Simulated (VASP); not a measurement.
# BN (P1) in VASP: further runs, part 2 of 2

VASP 6.6.1. The steps go on from the part before.

## 3. Single point, PBE (the part above a cut slid along it)

INCAR

```
PREC = Accurate
ENCUT = 520
EDIFF = 1E-7
ISMEAR = 0
SIGMA = 0.05
LREAL = F
LASPH = T
NELM = 60
ALGO = Normal
ISIF = 2
LWAVE = F
LCHARG = F
GGA = PE
NBANDS = 36
```

KPOINTS

```
Automatic mesh
0
Gamma
  10 10 2
```

POSCAR

```
BN
1.0
    1.8123485118     -1.8123485118      0.0000000000
    1.8123485118      0.0000000000     -1.8123485118
    7.9743334521      6.5244546427      7.2493940474
B N
6 6
Direct
    0.8416800000      0.0000000000      0.3958000000
    0.2416800000      0.3333333333      0.2291333333
    0.4416800000      0.6666666667      0.5624666667
    0.6416800000      1.0000000000      0.8958000000
    0.0416800000      0.3333333333      0.7291333333
    0.6416800000      0.6666666667      0.0624666667
    0.4916800000      0.6666666667      0.4374666667
   -0.1083200000      0.0000000000      0.2708000000
    0.0916800000      0.3333333333      0.6041333333
    0.2916800000      0.6666666667      0.9374666667
   -0.3083200000      0.0000000000      0.7708000000
    0.2916800000      0.3333333333      0.1041333333
```

Potentials or basis: VASP PAW PBE potentials, release 64 (B, N).

On the command line:

```bash
$ cat potpaw_PBE.64/B/POTCAR potpaw_PBE.64/N/POTCAR > POTCAR
$ mpirun -np 1 vasp_std > vasp.out
```

OUTCAR:

```text
PREC = Accurate
   ENCUT = 520
   EDIFF = 1E-7
   ISMEAR = 0
   LREAL = F
   LASPH = T
   NELM = 60
   ISIF = 2
   GGA = PE

 ion  position               nearest neighbor table
   1  0.842  0.000  0.396-   8 1.57   7 1.57   7 1.57   7 1.57
   2  0.242  0.333  0.229-  12 1.57   8 1.57   8 1.57   8 1.57
   3  0.442  0.667  0.562-   9 1.57   9 1.57   9 1.57   7 1.57
   4  0.642  0.000  0.896-  11 1.57  10 1.57  10 1.57  10 1.57
   5  0.042  0.333  0.729-   9 1.57  11 1.57  11 1.57  11 1.57
   6  0.642  0.667  0.062-  12 1.57  12 1.57  12 1.57  10 1.87
   7  0.492  0.667  0.437-   3 1.57   1 1.57   1 1.57   1 1.57
   8  0.892  0.000  0.271-   1 1.57   2 1.57   2 1.57   2 1.57
   9  0.092  0.333  0.604-   3 1.57   3 1.57   3 1.57   5 1.57
  10  0.292  0.667  0.937-   4 1.57   4 1.57   4 1.57   6 1.87
  11  0.692  0.000  0.771-   4 1.57   5 1.57   5 1.57   5 1.57
  12  0.292  0.333  0.104-   6 1.57   6 1.57   6 1.57   2 1.57

  LATTYP: Found a base centered monoclinic cell.
 ALAT       =     2.5630478451
 B/A-ratio  =     1.7320508076
 C/A-ratio  =     4.9152822911
 COS(beta)  =    -0.0813788459

  Lattice vectors:

 A1 = (   0.0000000000,   1.8123485118,  -1.8123485118)
 A2 = (  -1.8123485118,   0.0000000000,   1.8123485118)
 A3 = (   7.9743334521,   6.5244546427,   7.2493940474)

Analysis of symmetry for initial positions (statically):
=====================================================================
 Subroutine PRICEL returns:
 Original cell was already a primitive cell.

 Routine SETGRP: Setting up the symmetry group for a
 base centered monoclinic supercell.

 Subroutine GETGRP returns: Found  1 space group operations
 (whereof  1 operations were pure point group operations)
 out of a pool of  4 trial point group operations.

The static configuration has the point symmetry C_1 .

Analysis of symmetry for dynamics (positions and initial velocities):
=====================================================================
 Subroutine PRICEL returns:
 Original cell was already a primitive cell.

 Routine SETGRP: Setting up the symmetry group for a
 base centered monoclinic supercell.

 Subroutine GETGRP returns: Found  1 space group operations
 (whereof  1 operations were pure point group operations)
 out of a pool of  4 trial point group operations.

The dynamic configuration has the point symmetry C_1 .

 Subroutine INISYM returns: Found  1 space group operations
 (whereof  1 operations are pure point group operations),
 and found     1 'primitive' translations

----------------------------------------------------------------------------------------

                                     Primitive cell

  volume of cell :      71.4342

  direct lattice vectors                    reciprocal lattice vectors
     1.812348512 -1.812348512  0.000000000     0.165531076 -0.386239178  0.165531076
     1.812348512  0.000000000 -1.812348512     0.183923418  0.183923418 -0.367846836
     7.974333452  6.524454643  7.249394047     0.045980855  0.045980855  0.045980855

  length of vectors
     2.563047845  2.563047845 12.598103684     0.451643418  0.450518526  0.079641176

[... 60 lines left out ...]
  0.200000  0.000000  0.000000      2.000000
 -0.200000 -0.200000 -0.000000      2.000000
  0.300000  0.000000  0.000000      2.000000
[... 16 lines left out ...]
  0.300000  0.400000  0.000000      2.000000
 -0.200000  0.100000 -0.000000      2.000000
 [... further k-points ...]
   k-points           NKPTS =    104   k-points in BZ     NKDIM =    104   number of bands    NBANDS=     36
   number of dos      NEDOS =    301   number of ions     NIONS =     12
   total plane-waves  NPLWV =  38400
   dimension x,y,z NGX =    20 NGY =   20 NGZ =   96
   dimension x,y,z NGXF=    40 NGYF=   40 NGZF=  192
   ions per type =               6   6
   NGX,Y,Z   is equivalent  to a cutoff of  12.97, 12.97, 12.67 a.u.
   NGXF,Y,Z  is equivalent  to a cutoff of  25.95, 25.95, 25.34 a.u.
 SYSTEM =  unknown system
   PREC   = accura    normal or accurate (medium, high low for compatibility)
   ISTART =      0    job   : 0-new  1-cont  2-samecut
   ICHARG =      2    charge: 1-file 2-atom 10-const
   ISPIN  =      1    spin polarized calculation?
   LNONCOLLINEAR =      F non collinear calculations
   LSORBIT =      F    spin-orbit coupling
   LASPH  =      T    aspherical Exc in radial PAW
   ENCUT  =  520.0 eV  38.22 Ry    6.18 a.u.   4.77  4.77 23.42*2*pi/ulx,y,z
   NELM   =     60;   NELMIN=  2; NELMDL= -5     # of ELM steps
   EDIFF  = 0.1E-06   stopping-criterion for ELM
   LREAL  =      F    real-space projection
   EDIFFG = 0.1E-05   stopping-criterion for IOM
   NSW    =      0    number of steps for IOM
   IBRION =     -1    ionic relax: 0-MD 1-quasi-New 2-CG
   NFREE  =      0    steps in history (QN), initial steepest desc. (CG)
   ISIF   =      2    stress and relaxation
   ISYM   =      2    0-nonsym 1-usesym 2-fastsym
   POTIM  = 0.5000    time-step for ionic-motion
   TEBEG  =    0.0;   TEEND  =   0.0 temperature during run
   PSTRESS=    0.0 pullay stress
   NELECT =      48.0000    total number of electrons
   NUPDOWN=      -1.0000    fix difference up-down
   EMIN   =  10.00;   EMAX   =-10.00  energy-range for DOS
   EFERMI =   0.00;   METHOD = LEGACY
   ISMEAR =     0;   SIGMA  =   0.05  broadening in eV -4-tet -1-fermi 0-gaus
   EFERMI_NEDOS =   21; number of points for ismear=-14 and -15
   IALGO  =     38    algorithm
   IMIX   =      4    mixing-type and parameters
     AMIX     =   0.40;   BMIX     =  1.00
     AMIX_MAG =   1.60;   BMIX_MAG =  1.00
  volume/ion in A,a.u.               =       5.95        40.17
  Fermi-wavevector in a.u.,A,eV,Ry     =   1.433903  2.709684 27.974638  2.056078
  Thomas-Fermi vector in A             =   2.553370
   LORBIT       =      0    0 simple, 1 ext, 2 COOP (PROOUT), +10 PAW based schemes
   GGA     = PE    functional components
   LHFCALC =     F    Hartree Fock is set to
   AEXX    =    0.0000 exact exchange contribution
   IVDW    =     0    specifies the selected vdW correction
   LEPSILON=     F    determine dielectric tensor
   LRPA    =     F    only Hartree local field effects (RPA)
 non-spin polarized calculation
 Gauss-broadening in eV      SIGMA  =   0.05
  energy-cutoff  :      520.00
  volume of cell :       71.43
 maximum number of plane-waves:      1938
   NGX =  9   NGY =  9   NGZ = 47

 number of electron      47.9999994 magnetization

 Free energy of the ion-electron system (eV)
  ---------------------------------------------------
  ext. energy  EPLUGINS =         0.00000000
  ---------------------------------------------------
  free energy    TOTEN  =      -102.26401423 eV

  energy without entropy =     -102.26401423  energy(sigma->0) =     -102.26401423

 E-fermi :   8.1618     XC(G=0): -12.8125

 val. band max:        7.8964746109   @ k =   0.0000   0.0000   0.0000
 cond. band min:      10.3242798336   @ k =   0.5000   0.0000   0.0000
 fundamental gap:      2.4278052228
 Fermi energy:         8.1617981528

 k-point     1 :       0.0000    0.0000    0.0000
  band No.  band energies     occupation
      1     -12.8963      2.00000
      2     -12.2005      2.00000
      3     -12.0114      2.00000
      4     -10.3490      2.00000
      5     -10.1621      2.00000
      6      -8.5308      2.00000
[... 925 lines left out ...]
     35      18.8346      0.00000
     36      19.0930      0.00000

 [... further k-points ...]
[... 5 lines left out ...]
  --------------------------------------------------------------------------------------
  -------------------------------------------------------------------------------------
  Total       -5.4842911      1.8228238      5.1180690      2.4009803      4.9919971      0.0493474
  in kB     -123.0055458     40.8835758    114.7916567     53.8508771    111.9640284      1.1067992
  external PRESSURE =      10.8898956 kB  Pullay stress =       0.0000000 kB

 VOLUME and BASIS-vectors are now :
 -----------------------------------------------------------------------------
  energy-cutoff  :      520.00
  volume of cell :       71.43
      direct lattice vectors                 reciprocal lattice vectors
     1.812348512 -1.812348512  0.000000000     0.165531076 -0.386239178  0.165531076
     1.812348512  0.000000000 -1.812348512     0.183923418  0.183923418 -0.367846836
     7.974333452  6.524454643  7.249394047     0.045980855  0.045980855  0.045980855

 POSITION                                       TOTAL-FORCE (eV/Angst)
 -----------------------------------------------------------------------------------
      4.68166      1.05696      2.86931         0.080955      0.100385      0.098446
      2.86931      1.05696      1.05696         0.027741      0.204488      0.430091
      6.49401      2.86931      2.86931         0.088009      0.092438      0.090760
      8.30636      4.68166      6.49401         0.110961      0.184017     -0.624427
      6.49401      4.68166      4.68166         0.064781      0.103680      0.082145
      2.86931     -0.75539     -0.75539        -0.975046      2.097129      0.318095
      5.58783      1.96314      1.96314        -0.093365     -0.092659     -0.088575
      3.77548      0.15079      1.96314        -0.111846     -0.068174     -0.080525
      5.58783      3.77548      3.77548        -0.080800     -0.107078     -0.093733
      9.21253      5.58783      5.58783         0.950907     -2.455172     -1.385055
      7.40018      3.77548      5.58783        -0.033953     -0.341535     -0.193522
      1.96314      0.15079      0.15079        -0.028345      0.282481      1.446300
 -----------------------------------------------------------------------------------
    total drift:                               -0.000096      0.000223     -0.000088

  FREE ENERGIE OF THE ION-ELECTRON SYSTEM (eV)
  ---------------------------------------------------
  free  energy   TOTEN  =      -102.2640142253 eV

  energy  without entropy=     -102.2640142253  energy(sigma->0) =     -102.26401423
```

Run time: 4.8 min. Hardware: 1 thread of Intel Xeon Platinum 8488C (Sapphire Rapids), shared host; peak memory 0.31 GiB.

Results:

* Free energy: -102.2640 eV
* Pressure: 1.1 GPa
* Largest force: 2.975 eV/Å
* Band gap on the k mesh: 2.43 eV (least direct gap 3.36 eV)

Forces in eV/Å, atoms in the order of the input:
```
B    0.081  0.100  0.098
B    0.028  0.204  0.430
B    0.088  0.092  0.091
B    0.111  0.184 -0.624
B    0.065  0.104  0.082
B   -0.975  2.097  0.318
N   -0.093 -0.093 -0.089
N   -0.112 -0.068 -0.081
N   -0.081 -0.107 -0.094
N    0.951 -2.455 -1.385
N   -0.034 -0.342 -0.194
N   -0.028  0.282  1.446
```

Stress tensor (GPa, compression positive):
```
-12.30   5.39   0.11
  5.39   4.09  11.20
  0.11  11.20  11.48
```

Caveat: the cell differs from its parent crystal (the part above a cut slid along it); the stress differs along the axes, from -12 to 11 GPa; forces of over 1 eV/Å act on the atoms, so gaps and moduli don't describe the material at rest.
